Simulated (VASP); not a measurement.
# NiO in VASP: further runs

The runs below take NiO through single point, with PBE.

Everything below comes from runs of VASP 6.6.1. Logs are shortened: lines on timing, memory, paths and dates and some standing lists are left out, and cuts for length are marked.

### 1 The cell of the first run

Symmetry: P4_2/mmc, No. 131, tetragonal system. The conventional cell has a = 2.829 Å, b = 2.829 Å, c = 5.016 Å, α = 90.00°, β = 90.00°, γ = 90.00°. Within 2.5 Å of Ni (site symmetry mmm) lie 4 O at 1.89 Å. O (site symmetry -4m2) has 4 Ni at 1.89 Å and 2 O at 2.51 Å within 2.6 Å.

### 2 Single point, PBE

Contents of INCAR:

```
PREC = Accurate
ENCUT = 520
EDIFF = 1E-7
ISMEAR = 0
SIGMA = 0.1
LREAL = F
LASPH = T
NELM = 100
ALGO = Normal
ISIF = 2
LWAVE = F
LCHARG = F
GGA = PE
NBANDS = 24
```

Contents of KPOINTS:

```
Automatic mesh
0
Gamma
  6 6 4
```

Contents of POSCAR:

```
NiO
1.0
    2.8288312977      0.0000000000      0.0000000000
    0.0000000000      2.8288312977      0.0000000000
    0.0000000000      0.0000000000      5.0163635950
Ni O
2 2
Direct
    0.0000000000      0.5000000000      0.5000000000
    0.5000000000      0.0000000000      0.0000000000
    0.0000000000      0.0000000000      0.2500000000
    0.0000000000      0.0000000000      0.7500000000
```

Potentials or basis: VASP PAW PBE potentials, release 64 (Ni, O).

Run with:

```bash
$ cat potpaw_PBE.64/Ni/POTCAR potpaw_PBE.64/O/POTCAR > POTCAR
$ mpirun -np 1 vasp_std > vasp.out
```

OUTCAR:

```text
PREC = Accurate
   ENCUT = 520
   EDIFF = 1E-7
   ISMEAR = 0
   LREAL = F
   LASPH = T
   NELM = 100
   ISIF = 2
   GGA = PE

 ion  position               nearest neighbor table
   1  0.000  0.500  0.500-   3 1.89   4 1.89   3 1.89   4 1.89
   2  0.500  0.000  0.000-   3 1.89   4 1.89   3 1.89   4 1.89
   3  0.000  0.000  0.250-   1 1.89   2 1.89   1 1.89   2 1.89
   4  0.000  0.000  0.750-   1 1.89   2 1.89   1 1.89   2 1.89

  LATTYP: Found a simple tetragonal cell.
 ALAT       =     2.8288312977
 C/A-ratio  =     1.7732989589

  Lattice vectors:

 A1 = (   2.8288312977,   0.0000000000,   0.0000000000)
 A2 = (   0.0000000000,   2.8288312977,   0.0000000000)
 A3 = (   0.0000000000,   0.0000000000,   5.0163635950)

Analysis of symmetry for initial positions (statically):
=====================================================================
 Subroutine PRICEL returns:
 Original cell was already a primitive cell.

 Routine SETGRP: Setting up the symmetry group for a
 simple tetragonal supercell.

 Subroutine GETGRP returns: Found 16 space group operations
 (whereof  8 operations were pure point group operations)
 out of a pool of 16 trial point group operations.

The static configuration has the point symmetry D_2h.
 The point group associated with its full space group is D_4h.

Analysis of symmetry for dynamics (positions and initial velocities):
=====================================================================
 Subroutine PRICEL returns:
 Original cell was already a primitive cell.

 Routine SETGRP: Setting up the symmetry group for a
 simple tetragonal supercell.

 Subroutine GETGRP returns: Found 16 space group operations
 (whereof  8 operations were pure point group operations)
 out of a pool of 16 trial point group operations.

The dynamic configuration has the point symmetry D_2h.
 The point group associated with its full space group is D_4h.

 Subroutine INISYM returns: Found 16 space group operations
 (whereof  8 operations are pure point group operations),
 and found     1 'primitive' translations

----------------------------------------------------------------------------------------

                                     Primitive cell

  volume of cell :      40.1424

  direct lattice vectors                    reciprocal lattice vectors
[... 84 lines left out ...]
   ICHARG =      2    charge: 1-file 2-atom 10-const
   ISPIN  =      1    spin polarized calculation?
   LNONCOLLINEAR =      F non collinear calculations
   LSORBIT =      F    spin-orbit coupling
   LASPH  =      T    aspherical Exc in radial PAW
   ENCUT  =  520.0 eV  38.22 Ry    6.18 a.u.   5.26  5.26  9.33*2*pi/ulx,y,z
   NELM   =    100;   NELMIN=  2; NELMDL= -5     # of ELM steps
   EDIFF  = 0.1E-06   stopping-criterion for ELM
   LREAL  =      F    real-space projection
   EDIFFG = 0.1E-05   stopping-criterion for IOM
   NSW    =      0    number of steps for IOM
   IBRION =     -1    ionic relax: 0-MD 1-quasi-New 2-CG
   NFREE  =      0    steps in history (QN), initial steepest desc. (CG)
   ISIF   =      2    stress and relaxation
   ISYM   =      2    0-nonsym 1-usesym 2-fastsym
   POTIM  = 0.5000    time-step for ionic-motion
   TEBEG  =    0.0;   TEEND  =   0.0 temperature during run
   PSTRESS=    0.0 pullay stress
   NELECT =      32.0000    total number of electrons
   NUPDOWN=      -1.0000    fix difference up-down
   EMIN   =  10.00;   EMAX   =-10.00  energy-range for DOS
   EFERMI =   0.00;   METHOD = LEGACY
   ISMEAR =     0;   SIGMA  =   0.10  broadening in eV -4-tet -1-fermi 0-gaus
   EFERMI_NEDOS =   21; number of points for ismear=-14 and -15
   IALGO  =     38    algorithm
   IMIX   =      4    mixing-type and parameters
     AMIX     =   0.40;   BMIX     =  1.00
     AMIX_MAG =   1.60;   BMIX_MAG =  1.00
  volume/ion in A,a.u.               =      10.04        67.72
  Fermi-wavevector in a.u.,A,eV,Ry     =   1.517949  2.868507 31.350116  2.304169
  Thomas-Fermi vector in A             =   2.627135
   LORBIT       =      0    0 simple, 1 ext, 2 COOP (PROOUT), +10 PAW based schemes
   GGA     = PE    functional components
   LHFCALC =     F    Hartree Fock is set to
   AEXX    =    0.0000 exact exchange contribution
   IVDW    =     0    specifies the selected vdW correction
   LEPSILON=     F    determine dielectric tensor
   LRPA    =     F    only Hartree local field effects (RPA)
 non-spin polarized calculation
 Gauss-broadening in eV      SIGMA  =   0.10
  energy-cutoff  :      520.00
  volume of cell :       40.14
 maximum number of plane-waves:      1103
 NGX is ok and might be reduce to    24
   NGX = 11   NGY = 11   NGZ = 19

 number of electron      31.9999983 magnetization

 Free energy of the ion-electron system (eV)
  ---------------------------------------------------
  ext. energy  EPLUGINS =         0.00000000
  ---------------------------------------------------
  free energy    TOTEN  =       -24.27890753 eV

  energy without entropy =      -24.26955259  energy(sigma->0) =      -24.27423006

 E-fermi :   6.6245     XC(G=0): -11.9235

 val. band max:        6.5815797909   @ k =   0.5000   0.5000   0.5000
 cond. band min:       6.6920644281   @ k =   0.5000   0.3333   0.2500
 fundamental gap:      0.1104846372
 Fermi energy:         6.6244944170

 k-point     1 :       0.0000    0.0000    0.0000
  band No.  band energies     occupation
      1     -14.1709      2.00000
      2     -12.6684      2.00000
      3      -2.3377      2.00000
      4       0.7080      2.00000
      5       0.7080      2.00000
      6       2.6422      2.00000
[... 637 lines left out ...]
     23      19.6424      0.00000
     24      22.5720      0.00000

 [... further k-points ...]
[... 5 lines left out ...]
  --------------------------------------------------------------------------------------
  -------------------------------------------------------------------------------------
  Total        0.0855828      0.0855828      0.1999081      0.0000000      0.0000000      0.0000000
  in kB        3.4158135      3.4158135      7.9788036      0.0000000      0.0000000      0.0000000
  external PRESSURE =       4.9368102 kB  Pullay stress =       0.0000000 kB

 VOLUME and BASIS-vectors are now :
 -----------------------------------------------------------------------------
  energy-cutoff  :      520.00
  volume of cell :       40.14
      direct lattice vectors                 reciprocal lattice vectors
     2.828831298  0.000000000  0.000000000     0.353502876  0.000000000  0.000000000
     0.000000000  2.828831298  0.000000000     0.000000000  0.353502876  0.000000000
     0.000000000  0.000000000  5.016363595     0.000000000  0.000000000  0.199347591

 POSITION                                       TOTAL-FORCE (eV/Angst)
 -----------------------------------------------------------------------------------
      0.00000      1.41442      2.50818         0.000000     -0.000000     -0.000000
      1.41442      0.00000      0.00000         0.000000     -0.000000     -0.000000
      0.00000      0.00000      1.25409         0.000000      0.000000      0.000000
      0.00000      0.00000      3.76227        -0.000000     -0.000000      0.000000
 -----------------------------------------------------------------------------------
    total drift:                                0.000000      0.000000     -0.000000

  FREE ENERGIE OF THE ION-ELECTRON SYSTEM (eV)
  ---------------------------------------------------
  free  energy   TOTEN  =       -24.2789075282 eV

  energy  without entropy=      -24.2695525873  energy(sigma->0) =      -24.27423006
```

stdout:

```text
POSCAR found type information on POSCAR NiO
 POSCAR found :  2 types and       4 ions
 scaLAPACK will be used
 LDA part: xc-table for (Slater+PW92), standard interpolation
 POSCAR, INCAR and KPOINTS ok, starting setup
 FFT: planning ... GRIDC
 FFT: planning ... GRID_SOFT
 FFT: planning ... GRID
 WAVECAR not read
 entering main loop
```

Wall time 28 s (1 thread of Intel Xeon Platinum 8259CL at 2.50GHz (Skylake/Cascade Lake), shared host); peak memory 0.16 GiB.

Results:

```
Free energy            : -24.2789 eV
Pressure               : 0.5 GPa
Band gap on the k mesh : zero (bands 16 and 17 overlap by 0.30 eV)
```

Caveat: the k points lie up to 0.37 Å⁻¹ apart; the run has no spin polarisation; semilocal functionals often make such compounds metallic where correlation or magnetic order opens a gap, which also shifts bond lengths.

### 3 Single point, PBE

Contents of INCAR:

```
PREC = Accurate
ENCUT = 520
EDIFF = 1E-6
ISMEAR = 0
SIGMA = 0.2
LREAL = F
LASPH = T
NELM = 80
ALGO = Normal
ISIF = 2
LWAVE = F
LCHARG = T
GGA = PE
LELF = T
LVHAR = T
NBANDS = 24
```

Contents of KPOINTS:

```
Automatic mesh
0
Gamma
  8 6 4
```

Contents of POSCAR:

```
NiO
1.0
   -1.4371517819      0.3344023394     -2.4156103202
    1.3860764836      2.4157013590     -0.4851339509
    3.5576726558     -2.5395606671     -2.4611990189
Ni O
2 2
Direct
    0.8031444441      0.6010484770      0.6010481704
    0.3031450984      0.1010478746      0.1010479558
    0.8027543213      1.1012843387      0.8509926384
    0.8035341162      0.1008119697      0.3511038955
```

Potentials or basis: VASP PAW PBE potentials, release 64 (Ni, O).

Run with:

```bash
$ cat potpaw_PBE.64/Ni/POTCAR potpaw_PBE.64/O/POTCAR > POTCAR
$ mpirun -np 1 vasp_std > vasp.out
```

It took 77 s on 1 thread of Intel Xeon Platinum 8259CL at 2.50GHz (Skylake/Cascade Lake), shared host; peak memory 0.21 GiB.

It converged, with:

```
Free energy            : -24.2904 eV
Pressure               : 0.6 GPa
Band gap on the k mesh : zero (bands 16 and 17 overlap by 0.38 eV)
```

Forces on the atoms (eV/Å):
```
Ni   0.000  0.000  0.000
Ni   0.000  0.000  0.000
O    0.002 -0.001 -0.001
O   -0.002  0.001  0.001
```

Stress tensor (GPa, compression positive):
```
 0.63 -0.17 -0.20
-0.17  0.52  0.09
-0.20  0.09  0.62
```

Levels at points of the mesh, in eV from the Fermi level:
| k point | band 13 | band 14 | band 15 | band 16 | band 17 | band 18 | band 19 | band 20 |
| --- | --- | --- | --- | --- | --- | --- | --- | --- |
| (0.00, 0.00, 0.00) | -1.30 | -1.21 | -1.09 | -1.08 | 1.51 | 1.52 | 2.71 | 6.60 |
| (0.50, 0.00, 0.00) | -1.29 | -0.87 | -0.62 | -0.16 | 0.99 | 1.18 | 4.24 | 6.97 |
| (0.00, 0.50, 0.00) | -1.27 | -0.90 | -0.61 | -0.18 | 1.00 | 1.17 | 4.23 | 7.00 |
| (0.50, 0.50, 0.00) | -1.45 | -1.26 | -0.53 | 0.17 | 0.19 | 1.94 | 2.45 | 8.14 |
| (0.00, 0.00, 0.50) | -1.15 | -1.14 | -0.57 | -0.55 | 0.82 | 0.84 | 4.54 | 4.55 |
| (0.50, 0.00, 0.50) | -1.51 | -1.18 | -0.96 | -0.40 | 0.92 | 1.56 | 4.71 | 7.10 |
| (0.00, 0.50, 0.50) | -1.50 | -1.17 | -0.97 | -0.42 | 0.93 | 1.55 | 4.70 | 7.13 |
| (0.50, 0.50, 0.50) | -1.06 | -1.04 | -0.04 | -0.02 | 0.44 | 0.46 | 4.65 | 4.66 |

Caveat: the k points lie up to 0.37 Å⁻¹ apart; the run has no spin polarisation; semilocal functionals often make such compounds metallic where correlation or magnetic order opens a gap, which also shifts bond lengths.

### 4 Single point, PBE, collinear spin, ferromagnetic start

Contents of INCAR:

```
SYSTEM = NiO
PREC = Accurate
ENCUT = 520
EDIFF = 1E-7
ISMEAR = 0
SIGMA = 0.1
LREAL = .FALSE.
LASPH = .TRUE.
NELM = 150
ALGO = Normal
ISIF = 2
LWAVE = .FALSE.
LCHARG = .TRUE.
ISPIN = 2
MAGMOM = 2 2 0 0
LORBIT = 11
LMAXMIX = 4
GGA = PE
LELF = .TRUE.
LVHAR = .TRUE.
NBANDS = 28
```

Contents of KPOINTS:

```
Automatic mesh
0
G
  6 6 4
  0 0 0
```

Contents of POSCAR:

```
NiO
1.0
    2.8288312977      0.0000000000      0.0000000000
    0.0000000000      2.8288312977      0.0000000000
    0.0000000000      0.0000000000      5.0163635950
Ni O
2 2
Direct
    0.0000000000      0.5000000000      0.5000000000
    0.5000000000      0.0000000000      0.0000000000
    0.0000000000      0.0000000000      0.2500000000
    0.0000000000      0.0000000000      0.7500000000
```

Run with:

```bash
$ cat potpaw_PBE.64/Ni/POTCAR potpaw_PBE.64/O/POTCAR > POTCAR
$ mpirun -np 1 vasp_std > vasp.out
```

It took 68 s on 1 thread of Intel Xeon Platinum 8259CL at 2.50GHz (Skylake/Cascade Lake), shared host; peak memory 0.2 GiB.

The run converged. Its results:

```
Free energy                                           : -24.2789 eV
Pressure                                              : 0.5 GPa
Band gap on the k mesh                                : zero (filled and empty bands overlap)
Net moment                                            : 0.00 μB per cell
Valence electrons inside the program's atomic spheres : Ni 9.32; O 5.00
```

Stress tensor (GPa, compression positive):
```
0.34 0.00 0.00
0.00 0.34 0.00
0.00 0.00 0.80
```

Levels at points of the mesh, in eV from the Fermi level:
Spin up:
```tsv
k point	band 14	band 15	band 16	band 17	band 18	band 19
(0.00, 0.00, 0.00)	-1.23	-1.10	-1.10	1.50	1.50	2.69
(0.50, 0.00, 0.00)	-0.90	-0.63	-0.19	0.98	1.16	4.22
(0.50, 0.50, 0.00)	-1.28	-0.54	0.17	0.17	1.92	2.43
(0.00, 0.00, 0.50)	-1.16	-0.57	-0.57	0.81	0.81	4.53
(0.50, 0.00, 0.50)	-1.19	-0.98	-0.42	0.91	1.54	4.69
(0.50, 0.50, 0.50)	-1.06	-0.04	-0.04	0.43	0.43	4.64
```
Spin down:
```
           k point  band 12  band 13  band 14  band 15  band 16  band 17  band 18  band 19  band 20  band 21
(0.00, 0.00, 0.00)    -1.32    -1.32    -1.23    -1.10    -1.10     1.50     1.50     2.69     6.59     8.58
(0.50, 0.00, 0.00)    -1.46    -1.30    -0.90    -0.63    -0.19     0.98     1.16     4.22     6.97     7.52
(0.50, 0.50, 0.00)    -1.46    -1.46    -1.28    -0.54     0.17     0.17     1.92     2.43     8.13    11.46
(0.00, 0.00, 0.50)    -1.68    -1.16    -1.16    -0.57    -0.57     0.81     0.81     4.53     4.53    12.73
(0.50, 0.00, 0.50)    -1.63    -1.52    -1.19    -0.98    -0.42     0.91     1.54     4.69     7.10     8.80
(0.50, 0.50, 0.50)    -1.49    -1.06    -1.06    -0.04    -0.04     0.43     0.43     4.64     4.64    12.13
```

Caveat: the k points lie up to 0.37 Å⁻¹ apart; semilocal functionals often make such compounds metallic where correlation or magnetic order opens a gap, which also shifts bond lengths.

(Continued in part 2 of 2.)
